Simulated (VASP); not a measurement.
# Sn (I4_1/amd) in VASP: single point with PBEsol

Aim: the single point of Sn with PBEsol.

Everything below comes from runs of VASP 6.6.1. Logs are shortened: lines on timing, memory, paths and dates and some standing lists are left out, and cuts for length are marked.

## (1) The cell of the first run

Symmetry: I4_1/amd, No. 141, tetragonal system. The conventional cell has a = 4.957 Å, b = 4.957 Å, c = 6.751 Å, α = 90.00°, β = 90.00°, γ = 90.00°. Sn (site symmetry -4m2) has 4 Sn at 3.00 Å within 3.9 Å.

## (2) Single point, PBEsol (strain +0.080 along x and y, +0.040 along z)

The input, INCAR:

```
ALGO     = Fast           # electronic algorithm
EDIFF    = 1E-6           # SCF threshold, eV
ENCUT    = 520            # plane-wave cutoff, eV
GGA      = PS             # functional
ISIF     = 2              # what is computed and relaxed
ISMEAR   = 0              # smearing method
LASPH    = T              # aspherical terms in the spheres
LCHARG   = T              # write CHGCAR
LELF     = T              # ELF
LREAL    = F              # projectors in reciprocal space
LVHAR    = T            
LWAVE    = F              # write WAVECAR
NBANDS   = 21             # bands
NELM     = 60             # most SCF steps
PREC     = Accurate       # precision mode
SIGMA    = 0.15           # smearing width, eV
```

The input, KPOINTS:

```
k-points
0
Gamma
  12 12 12
```

The input, POSCAR:

```
Sn
1.0
    0.0000000000      3.5052480000      3.3754240000
    3.5052480000      0.0000000000      3.3754240000
    3.5052480000      3.5052480000      0.0000000000
Sn
2
Direct
    0.5000000000      0.5000000000      0.5000000000
    0.7500000000      0.7500000000      0.7500000000
```

Potentials or basis: VASP PAW PBE potentials, release 64 (Sn_d).

Started as:

```bash
$ cat potpaw_PBE.64/Sn_d/POTCAR > POTCAR
$ mpirun -np 1 vasp_std > vasp.out
```

OUTCAR:

```text
EDIFF = 1E-6
   ENCUT = 520
   GGA = PS
   ISIF = 2
   ISMEAR = 0
   LASPH = T
   LREAL = F
   NELM = 60
   PREC = Accurate

 ion  position               nearest neighbor table
   1  0.500  0.500  0.500-   2 3.00   2 3.00   2 3.00   2 3.00
   2  0.750  0.750  0.750-   1 3.00   1 3.00   1 3.00   1 3.00

  LATTYP: Found a body centered tetragonal cell.
 ALAT       =     4.9571692611
 C/A-ratio  =     1.3618352823

  Lattice vectors:

 A1 = (   0.0000000000,  -3.5052480000,  -3.3754240000)
 A2 = (   0.0000000000,   3.5052480000,  -3.3754240000)
 A3 = (   3.5052480000,   0.0000000000,   3.3754240000)

Analysis of symmetry for initial positions (statically):
=====================================================================
 Subroutine PRICEL returns:
 Original cell was already a primitive cell.

 Routine SETGRP: Setting up the symmetry group for a
 body centered tetragonal supercell.

 Subroutine GETGRP returns: Found 16 space group operations
 (whereof  8 operations were pure point group operations)
 out of a pool of 16 trial point group operations.

The static configuration has the point symmetry D_2d.
 The point group associated with its full space group is D_4h.

Analysis of symmetry for dynamics (positions and initial velocities):
=====================================================================
 Subroutine PRICEL returns:
 Original cell was already a primitive cell.

 Routine SETGRP: Setting up the symmetry group for a
 body centered tetragonal supercell.

 Subroutine GETGRP returns: Found 16 space group operations
 (whereof  8 operations were pure point group operations)
 out of a pool of 16 trial point group operations.

The dynamic configuration has the point symmetry D_2d.
 The point group associated with its full space group is D_4h.

 Subroutine INISYM returns: Found 16 space group operations
 (whereof  8 operations are pure point group operations),
 and found     1 'primitive' translations

----------------------------------------------------------------------------------------

                                     Primitive cell

  volume of cell :      82.9461

  direct lattice vectors                    reciprocal lattice vectors
     0.000000000  3.505248000  3.375424000    -0.142643259  0.142643259  0.148129539
     3.505248000  0.000000000  3.375424000     0.142643259 -0.142643259  0.148129539
     3.505248000  3.505248000  0.000000000     0.142643259  0.142643259 -0.148129539

  length of vectors
     4.866235786  4.866235786  4.957169261     0.250272969  0.250272969  0.250272969

  position of ions in fractional coordinates (direct lattice)
     0.500000000  0.500000000  0.500000000
     0.750000000  0.750000000  0.750000000

  ion indices of the primitive-cell ions
   primitive index   ion index
                 1           1
                 2           2

----------------------------------------------------------------------------------------

 KPOINTS: k-points

Automatic generation of k-mesh.
 Grid dimensions read from file:
 generate k-points for:   12   12   12

 Generating k-lattice:

  Cartesian coordinates                     Fractional coordinates (reciprocal lattice)
    -0.011886938  0.011886938  0.012344128     0.083333333  0.000000000  0.000000000
     0.011886938 -0.011886938  0.012344128     0.000000000  0.083333333  0.000000000
     0.011886938  0.011886938 -0.012344128     0.000000000  0.000000000  0.083333333

  Length of vectors
     0.020856081  0.020856081  0.020856081

  Shift w.r.t. Gamma in fractional coordinates (k-lattice)
     0.000000000  0.000000000  0.000000000

 Subroutine IBZKPT returns following result:
 ===========================================

 Found    163 irreducible k-points:

 Following reciprocal coordinates:
            Coordinates               Weight
  0.000000  0.000000  0.000000      1.000000
  0.083333  0.000000  0.000000      8.000000
  0.166667  0.000000  0.000000      8.000000
  0.250000  0.000000  0.000000      8.000000
  0.333333  0.000000  0.000000      8.000000
  0.416667 -0.000000  0.000000      8.000000
[... 16 lines left out ...]
  0.500000  0.166667  0.000000      8.000000
 -0.416667  0.166667  0.000000      8.000000
 [... further k-points ...]
   k-points           NKPTS =    163   k-points in BZ     NKDIM =    163   number of bands    NBANDS=     21
   number of dos      NEDOS =    301   number of ions     NIONS =      2
   total plane-waves  NPLWV =  51840
   dimension x,y,z NGX =    36 NGY =   36 NGZ =   40
   dimension x,y,z NGXF=    72 NGYF=   72 NGZF=   80
   ions per type =               2
   NGX,Y,Z   is equivalent  to a cutoff of  12.30, 12.30, 13.41 a.u.
   NGXF,Y,Z  is equivalent  to a cutoff of  24.60, 24.60, 26.83 a.u.
 SYSTEM =  unknown system
   PREC   = accura    normal or accurate (medium, high low for compatibility)
   ISTART =      0    job   : 0-new  1-cont  2-samecut
   ICHARG =      2    charge: 1-file 2-atom 10-const
   ISPIN  =      1    spin polarized calculation?
   LNONCOLLINEAR =      F non collinear calculations
   LSORBIT =      F    spin-orbit coupling
   LASPH  =      T    aspherical Exc in radial PAW
   ENCUT  =  520.0 eV  38.22 Ry    6.18 a.u.   9.05  9.05  9.22*2*pi/ulx,y,z
   NELM   =     60;   NELMIN=  2; NELMDL= -5     # of ELM steps
   EDIFF  = 0.1E-05   stopping-criterion for ELM
   LREAL  =      F    real-space projection
   EDIFFG = 0.1E-04   stopping-criterion for IOM
   NSW    =      0    number of steps for IOM
   IBRION =     -1    ionic relax: 0-MD 1-quasi-New 2-CG
   NFREE  =      0    steps in history (QN), initial steepest desc. (CG)
   ISIF   =      2    stress and relaxation
   ISYM   =      2    0-nonsym 1-usesym 2-fastsym
   POTIM  = 0.5000    time-step for ionic-motion
   TEBEG  =    0.0;   TEEND  =   0.0 temperature during run
   PSTRESS=    0.0 pullay stress
   NELECT =      28.0000    total number of electrons
   NUPDOWN=      -1.0000    fix difference up-down
   EMIN   =  10.00;   EMAX   =-10.00  energy-range for DOS
   EFERMI =   0.00;   METHOD = LEGACY
   ISMEAR =     0;   SIGMA  =   0.15  broadening in eV -4-tet -1-fermi 0-gaus
   EFERMI_NEDOS =   21; number of points for ismear=-14 and -15
   IALGO  =     68    algorithm
   IMIX   =      4    mixing-type and parameters
     AMIX     =   0.40;   BMIX     =  1.00
     AMIX_MAG =   1.60;   BMIX_MAG =  1.00
  volume/ion in A,a.u.               =      41.47       279.87
  Fermi-wavevector in a.u.,A,eV,Ry     =   1.139888  2.154076 17.678661  1.299345
  Thomas-Fermi vector in A             =   2.276591
   LORBIT       =      0    0 simple, 1 ext, 2 COOP (PROOUT), +10 PAW based schemes
   GGA     = PS    functional components
   LHFCALC =     F    Hartree Fock is set to
   AEXX    =    0.0000 exact exchange contribution
   IVDW    =     0    specifies the selected vdW correction
   LEPSILON=     F    determine dielectric tensor
   LRPA    =     F    only Hartree local field effects (RPA)
 non-spin polarized calculation
 RMM-DIIS sequential band-by-band and
 Gauss-broadening in eV      SIGMA  =   0.15
  energy-cutoff  :      520.00
  volume of cell :       82.95
 maximum number of plane-waves:      2264
   NGX = 19   NGY = 19   NGZ = 19

 number of electron      27.9999995 magnetization

 Free energy of the ion-electron system (eV)
  ---------------------------------------------------
  ext. energy  EPLUGINS =         0.00000000
  ---------------------------------------------------
  free energy    TOTEN  =        -8.23520444 eV

  energy without entropy =       -8.23233522  energy(sigma->0) =       -8.23376983

 E-fermi :   3.5965     XC(G=0):  -8.2496

 val. band max:        3.5786326727   @ k =   0.0833   0.0000   0.0833
 cond. band min:       3.6225105907   @ k =   0.2500   0.0000   0.0000
 fundamental gap:      0.0438779180
 Fermi energy:         3.5964838546

 k-point     1 :       0.0000    0.0000    0.0000
  band No.  band energies     occupation
      1     -17.6811      2.00000
      2     -17.6751      2.00000
      3     -17.6751      2.00000
      4     -17.6402      2.00000
      5     -17.6389      2.00000
      6     -17.4682      2.00000
[... 13 lines left out ...]
     20      10.9111      0.00000
     21      11.3827      0.00000

 k-point     2 :       0.0833    0.0000    0.0000
  band No.  band energies     occupation
      1     -17.6830      2.00000
      2     -17.6780      2.00000
      3     -17.6753      2.00000
      4     -17.6361      2.00000
      5     -17.6347      2.00000
      6     -17.4754      2.00000
[... 13 lines left out ...]
     20      10.5295      0.00000
     21      10.8496      0.00000

 k-point     3 :       0.1667    0.0000    0.0000
  band No.  band energies     occupation
      1     -17.6887      2.00000
      2     -17.6837      2.00000
      3     -17.6730      2.00000
      4     -17.6272      2.00000
      5     -17.6256      2.00000
      6     -17.4856      2.00000
[... 13 lines left out ...]
     20      10.2030      0.00000
     21      10.4486      0.00000

 k-point     4 :       0.2500    0.0000    0.0000
  band No.  band energies     occupation
      1     -17.6945      2.00000
      2     -17.6889      2.00000
      3     -17.6689      2.00000
      4     -17.6181      2.00000
      5     -17.6160      2.00000
      6     -17.4946      2.00000
[... 13 lines left out ...]
     20      10.2204      0.00000
     21      10.3870      0.00000

 k-point     5 :       0.3333    0.0000    0.0000
  band No.  band energies     occupation
      1     -17.6989      2.00000
      2     -17.6924      2.00000
      3     -17.6645      2.00000
      4     -17.6111      2.00000
      5     -17.6085      2.00000
      6     -17.5013      2.00000
[... 13 lines left out ...]
     20      10.6337      0.00000
     21      10.6502      0.00000
[... 382 lines left out ...]
     20      10.8522      0.00000
     21      11.4796      0.00000

 k-point    22 :       0.4167    0.1667    0.0000
  band No.  band energies     occupation
      1     -17.7078      2.00000
      2     -17.6951      2.00000
      3     -17.6488      2.00000
      4     -17.6002      2.00000
      5     -17.5926      2.00000
      6     -17.5241      2.00000
[... 13 lines left out ...]
     20      11.0572      0.00000
     21      11.9971      0.00000

 k-point    23 :       0.5000    0.1667    0.0000
  band No.  band energies     occupation
      1     -17.7125      2.00000
      2     -17.6978      2.00000
      3     -17.6402      2.00000
      4     -17.5942      2.00000
      5     -17.5926      2.00000
      6     -17.5207      2.00000
[... 13 lines left out ...]
     20      11.4267      0.00000
     21      11.9605      0.00000

 k-point    24 :      -0.4167    0.1667    0.0000
  band No.  band energies     occupation
      1     -17.7141      2.00000
      2     -17.6993      2.00000
      3     -17.6378      2.00000
      4     -17.5996      2.00000
      5     -17.5877      2.00000
      6     -17.5126      2.00000
[... 13 lines left out ...]
     20      11.0392      0.00000
     21      11.2564      0.00000

 [... further k-points ...]

------------------------ aborting loop because EDIFF is reached ----------------------------------------

  FORCE on cell =-STRESS in cart. coord.  units (eV):
  Direction    XX          YY          ZZ          XY          YZ          ZX
  --------------------------------------------------------------------------------------
  -------------------------------------------------------------------------------------
  Total       -2.6239314     -2.6239314     -2.1241226      0.0000000      0.0000000      0.0000000
  in kB      -50.6835740    -50.6835740    -41.0293214      0.0000000      0.0000000      0.0000000
  external PRESSURE =     -47.4654898 kB  Pullay stress =       0.0000000 kB

 VOLUME and BASIS-vectors are now :
 -----------------------------------------------------------------------------
  energy-cutoff  :      520.00
  volume of cell :       82.95
      direct lattice vectors                 reciprocal lattice vectors
     0.000000000  3.505248000  3.375424000    -0.142643259  0.142643259  0.148129539
     3.505248000  0.000000000  3.375424000     0.142643259 -0.142643259  0.148129539
     3.505248000  3.505248000  0.000000000     0.142643259  0.142643259 -0.148129539

 POSITION                                       TOTAL-FORCE (eV/Angst)
 -----------------------------------------------------------------------------------
      3.50525      3.50525      3.37542         0.000000      0.000000      0.000000
      5.25787      5.25787      5.06314        -0.000000     -0.000000      0.000000
 -----------------------------------------------------------------------------------
    total drift:                                0.000000      0.000000      0.000000

  FREE ENERGIE OF THE ION-ELECTRON SYSTEM (eV)
  ---------------------------------------------------
  free  energy   TOTEN  =        -8.2352044377 eV

  energy  without entropy=       -8.2323352218  energy(sigma->0) =       -8.23376983
```

It took 4.4 min on 1 thread of Oxide Virtual Turin-like, shared host; peak memory 0.34 GiB.

Results:

* Free energy: -8.2352 eV
* Pressure: -4.7 GPa
* Band gap on the k mesh: zero (bands 14 and 15 overlap by 0.40 eV)

Caveat: the cell differs from its parent crystal (strain +0.080 along x and y, +0.040 along z); the cell stands under tension; the PAW data sets were made with another functional, which shifts forces and pressure a little; spin-orbit coupling is left out, which moves the levels of the heavy elements.

The gap in the log of VASP goes by the Fermi energy; the results here count the filled bands.